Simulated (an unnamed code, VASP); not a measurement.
# InGa3N4 in VASP and in the unnamed code

File INCAR:

```
SYSTEM = InGa3N4
PREC = Accurate ; ENCUT = 600
EDIFF = 1E-6 ; ISMEAR = 0
SIGMA = 0.02 ; LREAL = .False.
LASPH = .True. ; NELM = 120
ALGO = Normal ; ISIF = 2
LWAVE = .False. ; LCHARG = .True.
GGA = PS ; LELF = .True.
LVHAR = .True. ; NBANDS = 46
GGA_COMPAT = .False.
```

KPOINTS

```
Automatic mesh
0
Gamma
  6 6 4
  0 0 0
```

File POSCAR:

```
InGa3N4
1.0
    0.0000000000     -2.3038199455     -2.3038199454
    2.3145283642      4.6161984045     -2.3123784591
    4.6356574337     -2.3117250459      2.3117250459
In Ga N
1 3 4
Direct
    0.7489434775      0.4978869551      0.2488649250
    0.5028184764      0.0056369528      0.5069350963
    0.2512002186      0.5024004372      0.7497060551
   -0.0038678948     -0.0077357895     -0.0076184778
    0.8141514649      0.6283029298      0.9172514132
    0.5476201413      0.0952402825      0.1823290357
    0.3224130346      0.6448260691      0.4629888617
    0.0667210815      0.1334421631      0.6895430908
```

Input for the unnamed code:

```yaml
crystal:
  lattice:
    - [0.0, -2.3038199455, -2.3038199454]
    - [2.3145283642, 4.6161984045, -2.3123784591]
    - [4.6356574337, -2.3117250459, 2.3117250459]
  atoms:
    - { symbol: In, position: [0.7489434775, 0.4978869551, 0.248864925] }
    - { symbol: Ga, position: [0.5028184764, 0.0056369528, 0.5069350963] }
    - { symbol: Ga, position: [0.2512002186, 0.5024004372, 0.7497060551] }
    - { symbol: Ga, position: [-0.0038678948, -0.0077357895, -0.0076184778] }
    - { symbol: "N", position: [0.8141514649, 0.6283029298, 0.9172514132] }
    - { symbol: "N", position: [0.5476201413, 0.0952402825, 0.1823290357] }
    - { symbol: "N", position: [0.3224130346, 0.6448260691, 0.4629888617] }
    - { symbol: "N", position: [0.0667210815, 0.1334421631, 0.6895430908] }
basis:
  ecutwfc: 420
kpoints:
  mp_grid: { grid: [6, 6, 4] }
hamiltonian:
  xc: pbesol
  pseudopotentials: { kind: paw, paw: { folder: soft_1 } }
scf:
  occupations: { method: gaussian, width: 0.02 }
output:
  forces: true
  stress: true
  eigenvalues: true
```

Alike in both runs: task single point; functional PBEsol; k mesh 6 × 6 × 4; occupations gaussian, width 0.02 eV; no spin polarisation.

|  | VASP | unnamed code |
| --- | --- | --- |
| version | VASP 6.6.1 | unnamed code |
| potentials or method | VASP PAW PBE potentials, release 64 (In_d, Ga_d, N) | scalar-relativistic, plane waves, PAW |
| plane-wave cutoff (eV) | 600 | 420 |
| valence electrons in the cell | 72 | 72 |

|  | VASP | unnamed code | unnamed code less VASP |
| --- | --- | --- | --- |
| gap on the k mesh at the Fermi level (eV) | 0.83 | 0.83 | -0.004 |
| least direct gap on the mesh (eV) | 0.83 | 0.83 | -0.004 |
| pressure (GPa) | -0.2 | 0.0 | +0.22 |
| rms of the force components (eV/Å) | 0.010 | 0.000 | -0.0098 |

VASP's potentials were made for PBE, not for PBEsol, and the unnamed code warns of the same on its side. Atom by atom the forces differ by 0.010 eV/Å (rms over components).

Cost of the runs:

|  | VASP | unnamed code |
| --- | --- | --- |
| wall time | not given | 4.8 s |
| run on | 1 core | 3 threads |
| processor | virtual AMD Turin | Intel Xeon at 2.3 GHz |
| launch command | `mpirun -np 1 vasp_std > vasp.out` | `dft run input.yaml --threads 3 --pin off --max-ram 6144MiB --backend cpu --events-out ev --progress --plain --runs-dir out` |

Each run was timed once on a shared host, so it is rough. A time includes anything else that the run computed. The unnamed code was a development build.
